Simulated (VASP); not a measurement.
# WC (P3m1) in VASP: single point with PBEsol

Aim: the single point of WC with PBEsol.

Program: VASP 6.6.1. These are calculated values, not measurements. Logs are shortened: lines on timing, memory, paths and dates and some standing lists are left out, and cuts for length are marked.

## Step 1: The cell of the first run

It takes space group P3m1 (No. 156, trigonal). Conventional cell: a = 2.898 Å, b = 2.898 Å, c = 12.983 Å, α = 90.00°, β = 90.00°, γ = 120.00°. W (site symmetry 3m) has 3 C at 2.19 Å and 7 W at 2.83 to 2.90 Å within 2.9 Å. W (site symmetry 3m) has 6 C at 2.19 Å and 7 W at 2.83 to 2.90 Å within 2.9 Å. Within 2.9 Å of W (site symmetry 3m) lie 6 C at 2.19 Å and 8 W at 2.83 to 2.90 Å. Within 2.9 Å of C (site symmetry 3m) lie 3 W at 2.19 Å and 7 C at 2.83 to 2.90 Å. C (site symmetry 3m) has 6 W at 2.19 Å and 8 C at 2.83 to 2.90 Å within 2.9 Å. Within 2.9 Å of C (site symmetry 3m) lie 6 W at 2.19 Å and 7 C at 2.83 to 2.90 Å.

## Step 2: Single point, PBEsol (the distance across one plane changed)

INCAR

```
ALGO = Normal ; EDIFF = 1E-6
ENCUT = 520 ; GGA = PS
ISIF = 2 ; ISMEAR = 0
LASPH = True ; LCHARG = True
LELF = True ; LREAL = False
LVHAR = True ; LWAVE = False
NBANDS = 36 ; NELM = 100
PREC = Accurate ; SIGMA = 0.15
```

KPOINTS

```
k-points
0
Gamma
  23 23 7
```

POSCAR

```
WC
1.0
   -2.8984136670      0.0000000000      0.0000000000
   -1.4492068335     -2.5100998663      0.0000000000
    0.0000000000      0.0000000000     12.9828357108
W C
3 3
Direct
    0.0000000000      0.0000000000      0.5989285798
    0.0000000000      0.0000000000      0.1633362383
    0.0000000000      0.0000000000      0.3811324090
    0.6666666667      0.6666666667      0.0544381529
    0.6666666667      0.6666666667      0.2722343237
    0.6666666667      0.6666666667      0.4900304944
```

Potentials or basis: VASP PAW PBE potentials, release 64 (W_sv, C).

Command:

```console
cat potpaw_PBE.64/W_sv/POTCAR potpaw_PBE.64/C/POTCAR > POTCAR
mpirun -np 1 vasp_std > vasp.out
```

OUTCAR:

```text
EDIFF = 1E-6
   ENCUT = 520
   GGA = PS
   ISIF = 2
   ISMEAR = 0
   LASPH = True
   LREAL = False
   NELM = 100
   PREC = Accurate

 ion  position               nearest neighbor table
   1  0.000  0.000  0.599-   6 2.19   6 2.19   6 2.19   3 2.83
   2  0.000  0.000  0.163-   4 2.19   5 2.19   4 2.19   5 2.19   4 2.19   5 2.19   3 2.83
   3  0.000  0.000  0.381-   5 2.19   5 2.19   5 2.19   6 2.19   6 2.19   6 2.19   2 2.83   1 2.83

   4  0.667  0.667  0.054-   2 2.19   2 2.19   2 2.19
   5  0.667  0.667  0.272-   3 2.19   3 2.19   3 2.19   2 2.19   2 2.19   2 2.19
   6  0.667  0.667  0.490-   1 2.19   3 2.19   1 2.19   3 2.19   1 2.19   3 2.19

  LATTYP: Found a hexagonal cell.
 ALAT       =     2.8984136670
 C/A-ratio  =     4.4792901229

  Lattice vectors:

 A1 = (   1.4492068335,   2.5100998663,   0.0000000000)
 A2 = (  -2.8984136670,   0.0000000000,   0.0000000000)
 A3 = (   0.0000000000,   0.0000000000,  12.9828357108)

Analysis of symmetry for initial positions (statically):
=====================================================================
 Subroutine PRICEL returns:
 Original cell was already a primitive cell.

 Routine SETGRP: Setting up the symmetry group for a
 hexagonal supercell.

 Subroutine GETGRP returns: Found  6 space group operations
 (whereof  6 operations were pure point group operations)
 out of a pool of 24 trial point group operations.

The static configuration has the point symmetry C_3v.

Analysis of symmetry for dynamics (positions and initial velocities):
=====================================================================
 Subroutine PRICEL returns:
 Original cell was already a primitive cell.

 Routine SETGRP: Setting up the symmetry group for a
 hexagonal supercell.

 Subroutine GETGRP returns: Found  6 space group operations
 (whereof  6 operations were pure point group operations)
 out of a pool of 24 trial point group operations.

The dynamic configuration has the point symmetry C_3v.

 Subroutine INISYM returns: Found  6 space group operations
 (whereof  6 operations are pure point group operations),
 and found     1 'primitive' translations

----------------------------------------------------------------------------------------

                                     Primitive cell

  volume of cell :      94.4541

  direct lattice vectors                    reciprocal lattice vectors
    -2.898413667  0.000000000  0.000000000    -0.345016314  0.199195262  0.000000000
    -1.449206833 -2.510099866  0.000000000     0.000000000 -0.398390524  0.000000000
     0.000000000  0.000000000 12.982835711     0.000000000  0.000000000  0.077024775

  length of vectors
     2.898413667  2.898413667 12.982835711     0.398390524  0.398390524  0.077024775

  position of ions in fractional coordinates (direct lattice)
     0.000000000  0.000000000  0.598928580
     0.000000000  0.000000000  0.163336238
     0.000000000  0.000000000  0.381132409
     0.666666667  0.666666667  0.054438153
     0.666666667  0.666666667  0.272234324
     0.666666667  0.666666667  0.490030494

  ion indices of the primitive-cell ions
   primitive index   ion index
                 1           1
                 2           2
                 3           3
                 4           4
                 5           5
                 6           6

----------------------------------------------------------------------------------------

 KPOINTS: k-points

Automatic generation of k-mesh.
 Grid dimensions read from file:
 generate k-points for:   23   23    7

 Generating k-lattice:

  Cartesian coordinates                     Fractional coordinates (reciprocal lattice)
    -0.015000709  0.008660664  0.000000000     0.043478261  0.000000000  0.000000000
     0.000000000 -0.017321327  0.000000000     0.000000000  0.043478261  0.000000000
     0.000000000  0.000000000  0.011003539     0.000000000  0.000000000  0.142857143

  Length of vectors
     0.017321327  0.017321327  0.011003539

  Shift w.r.t. Gamma in fractional coordinates (k-lattice)
     0.000000000  0.000000000  0.000000000

 Subroutine IBZKPT returns following result:
 ===========================================

 Found    356 irreducible k-points:

 Following reciprocal coordinates:
            Coordinates               Weight
  0.000000  0.000000  0.000000      1.000000
  0.043478 -0.000000  0.000000      6.000000
  0.086957 -0.000000  0.000000      6.000000
  0.130435 -0.000000  0.000000      6.000000
  0.173913 -0.000000  0.000000      6.000000
  0.217391 -0.000000  0.000000      6.000000
[... 16 lines left out ...]
 -0.478261  0.043478  0.000000      6.000000
  0.173913  0.086957  0.000000      6.000000
 [... further k-points ...]
   k-points           NKPTS =    356   k-points in BZ     NKDIM =    356   number of bands    NBANDS=     36
   number of dos      NEDOS =    301   number of ions     NIONS =      6
   total plane-waves  NPLWV =  56448
   dimension x,y,z NGX =    24 NGY =   24 NGZ =   98
   dimension x,y,z NGXF=    48 NGYF=   48 NGZF=  196
   ions per type =               3   3
   NGX,Y,Z   is equivalent  to a cutoff of  13.77, 13.77, 12.55 a.u.
   NGXF,Y,Z  is equivalent  to a cutoff of  27.53, 27.53, 25.10 a.u.
 SYSTEM =  unknown system
   PREC   = accura    normal or accurate (medium, high low for compatibility)
   ISTART =      0    job   : 0-new  1-cont  2-samecut
   ICHARG =      2    charge: 1-file 2-atom 10-const
   ISPIN  =      1    spin polarized calculation?
   LNONCOLLINEAR =      F non collinear calculations
   LSORBIT =      F    spin-orbit coupling
   LASPH  =      T    aspherical Exc in radial PAW
   ENCUT  =  520.0 eV  38.22 Ry    6.18 a.u.   5.39  5.39 24.14*2*pi/ulx,y,z
   NELM   =    100;   NELMIN=  2; NELMDL= -5     # of ELM steps
   EDIFF  = 0.1E-05   stopping-criterion for ELM
   LREAL  =      F    real-space projection
   EDIFFG = 0.1E-04   stopping-criterion for IOM
   NSW    =      0    number of steps for IOM
   IBRION =     -1    ionic relax: 0-MD 1-quasi-New 2-CG
   NFREE  =      0    steps in history (QN), initial steepest desc. (CG)
   ISIF   =      2    stress and relaxation
   ISYM   =      2    0-nonsym 1-usesym 2-fastsym
   POTIM  = 0.5000    time-step for ionic-motion
   TEBEG  =    0.0;   TEEND  =   0.0 temperature during run
   PSTRESS=    0.0 pullay stress
   NELECT =      54.0000    total number of electrons
   NUPDOWN=      -1.0000    fix difference up-down
   EMIN   =  10.00;   EMAX   =-10.00  energy-range for DOS
   EFERMI =   0.00;   METHOD = LEGACY
   ISMEAR =     0;   SIGMA  =   0.15  broadening in eV -4-tet -1-fermi 0-gaus
   EFERMI_NEDOS =   21; number of points for ismear=-14 and -15
   IALGO  =     38    algorithm
   IMIX   =      4    mixing-type and parameters
     AMIX     =   0.40;   BMIX     =  1.00
     AMIX_MAG =   1.60;   BMIX_MAG =  1.00
  volume/ion in A,a.u.               =      15.74       106.23
  Fermi-wavevector in a.u.,A,eV,Ry     =   1.358728  2.567623 25.118274  1.846141
  Thomas-Fermi vector in A             =   2.485536
   LORBIT       =      0    0 simple, 1 ext, 2 COOP (PROOUT), +10 PAW based schemes
   GGA     = PS    functional components
   LHFCALC =     F    Hartree Fock is set to
   AEXX    =    0.0000 exact exchange contribution
   IVDW    =     0    specifies the selected vdW correction
   LEPSILON=     F    determine dielectric tensor
   LRPA    =     F    only Hartree local field effects (RPA)
 non-spin polarized calculation
 Gauss-broadening in eV      SIGMA  =   0.15
  energy-cutoff  :      520.00
  volume of cell :       94.45
 maximum number of plane-waves:      2604
 NGX is ok and might be reduce to    24

 number of electron      53.9999999 magnetization

 Free energy of the ion-electron system (eV)
  ---------------------------------------------------
  ext. energy  EPLUGINS =         0.00000000
  ---------------------------------------------------
  free energy    TOTEN  =       -66.05522405 eV

  energy without entropy =      -66.02553247  energy(sigma->0) =      -66.04037826

 E-fermi :   5.4059     XC(G=0): -10.5171

 val. band max:        5.3884178005   @ k =   0.0435   0.0435   0.1429
 cond. band min:       5.4113793795   @ k =   0.4783   0.4783   0.4286
 fundamental gap:      0.0229615790
 Fermi energy:         5.4058724184

 k-point     1 :       0.0000    0.0000    0.0000
  band No.  band energies     occupation
      1     -68.6139      2.00000
      2     -68.5789      2.00000
      3     -68.2663      2.00000
      4     -33.2360      2.00000
      5     -32.8849      2.00000
      6     -32.5115      2.00000
[... 28 lines left out ...]
     35      10.3570      0.00000
     36      10.3570      0.00000

 k-point     2 :       0.0435   -0.0000    0.0000
  band No.  band energies     occupation
      1     -68.6128      2.00000
      2     -68.5778      2.00000
      3     -68.2652      2.00000
      4     -33.2332      2.00000
      5     -32.8826      2.00000
      6     -32.5091      2.00000
[... 28 lines left out ...]
     35      10.3418      0.00000
     36      10.4357      0.00000

 k-point     3 :       0.0870   -0.0000    0.0000
  band No.  band energies     occupation
      1     -68.6097      2.00000
      2     -68.5745      2.00000
      3     -68.2619      2.00000
      4     -33.2249      2.00000
      5     -32.8757      2.00000
      6     -32.5236      2.00000
[... 28 lines left out ...]
     35      10.3109      0.00000
     36      10.6309      0.00000

 k-point     4 :       0.1304   -0.0000    0.0000
  band No.  band energies     occupation
      1     -68.6047      2.00000
      2     -68.5694      2.00000
      3     -68.2567      2.00000
      4     -33.2118      2.00000
      5     -32.8647      2.00000
      6     -32.5972      2.00000
[... 28 lines left out ...]
     35      10.2997      0.00000
     36      10.7367      0.00000

 k-point     5 :       0.1739   -0.0000    0.0000
  band No.  band energies     occupation
      1     -68.5983      2.00000
      2     -68.5627      2.00000
      3     -68.2500      2.00000
      4     -33.1948      2.00000
      5     -32.8507      2.00000
      6     -32.6917      2.00000
[... 655 lines left out ...]
 k-point    22 :       0.4783    0.0435    0.0000
  band No.  band energies     occupation
      1     -68.5569      2.00000
      2     -68.5196      2.00000
      3     -68.2064      2.00000
      4     -33.2672      2.00000
      5     -33.0848      2.00000
      6     -33.0670      2.00000
[... 28 lines left out ...]
     35      10.4483      0.00000
     36      11.5271      0.00000

 k-point    23 :      -0.4783    0.0435    0.0000
  band No.  band energies     occupation
      1     -68.5558      2.00000
      2     -68.5185      2.00000
      3     -68.2053      2.00000
      4     -33.2814      2.00000
      5     -33.0849      2.00000
      6     -33.0772      2.00000
[... 28 lines left out ...]
     35      10.4836      0.00000
     36      11.4490      0.00000

 k-point    24 :       0.1739    0.0870    0.0000
  band No.  band energies     occupation
      1     -68.6019      2.00000
      2     -68.5664      2.00000
      3     -68.2538      2.00000
      4     -33.2043      2.00000
      5     -32.8585      2.00000
      6     -32.6356      2.00000
[... 28 lines left out ...]
     35      10.2947      0.00000
     36      10.6415      0.00000

 [... further k-points ...]

------------------------ aborting loop because EDIFF is reached ----------------------------------------

  FORCE on cell =-STRESS in cart. coord.  units (eV):
  Direction    XX          YY          ZZ          XY          YZ          ZX
  --------------------------------------------------------------------------------------
  -------------------------------------------------------------------------------------
  Total       -3.1715839     -3.1715839     -6.7010038     -0.0000000     -0.0000000      0.0000000
  in kB      -53.7979655    -53.7979655   -113.6657224     -0.0000000     -0.0000000      0.0000000
  external PRESSURE =     -73.7538845 kB  Pullay stress =       0.0000000 kB

 VOLUME and BASIS-vectors are now :
 -----------------------------------------------------------------------------
  energy-cutoff  :      520.00
  volume of cell :       94.45
      direct lattice vectors                 reciprocal lattice vectors
    -2.898413667  0.000000000  0.000000000    -0.345016314  0.199195262  0.000000000
    -1.449206833 -2.510099866  0.000000000     0.000000000 -0.398390524  0.000000000
     0.000000000  0.000000000 12.982835711     0.000000000  0.000000000  0.077024775

 POSITION                                       TOTAL-FORCE (eV/Angst)
 -----------------------------------------------------------------------------------
      0.00000      0.00000      7.77579         0.000000      0.000000     -0.921795
      0.00000      0.00000      2.12057        -0.000000      0.000000     -5.826349
      0.00000      0.00000      4.94818        -0.000000     -0.000000      0.055658
     -2.89841     -1.67340      0.70676        -0.000000      0.000000      4.781988
     -2.89841     -1.67340      3.53437        -0.000000     -0.000000      1.012539
     -2.89841     -1.67340      6.36199         0.000000      0.000000      0.897959
 -----------------------------------------------------------------------------------
    total drift:                                0.000000      0.000000     -0.000090

  FREE ENERGIE OF THE ION-ELECTRON SYSTEM (eV)
  ---------------------------------------------------
  free  energy   TOTEN  =       -66.0552240537 eV

  energy  without entropy=      -66.0255324659  energy(sigma->0) =      -66.04037826
```

Run time: 44 min. Hardware: 1 thread of Intel Xeon 8259CL, shared host; peak memory 0.93 GiB.

Results:

```yaml
Free_energy: -66.0552 eV
Pressure: -7.4 GPa
Largest_force: 5.826 eV/Å
Band_gap_on_the_k_mesh: zero (bands 27 and 28 overlap by 0.70 eV)
```

Forces in eV/Å, atoms in the order of the input:
```
W    0.000  0.000 -0.922
W    0.000  0.000 -5.826
W    0.000  0.000  0.056
C    0.000  0.000  4.782
C    0.000  0.000  1.013
C    0.000  0.000  0.898
```

Caveat: the cell differs from its parent crystal (the distance across one plane changed); the stress differs along the axes, from -11 to -5 GPa; the PAW data sets were made with another functional, which shifts forces and pressure a little; spin-orbit coupling is left out, which moves the levels of the heavy elements.

The gap in the log of VASP goes by the Fermi energy; the results here count the filled bands.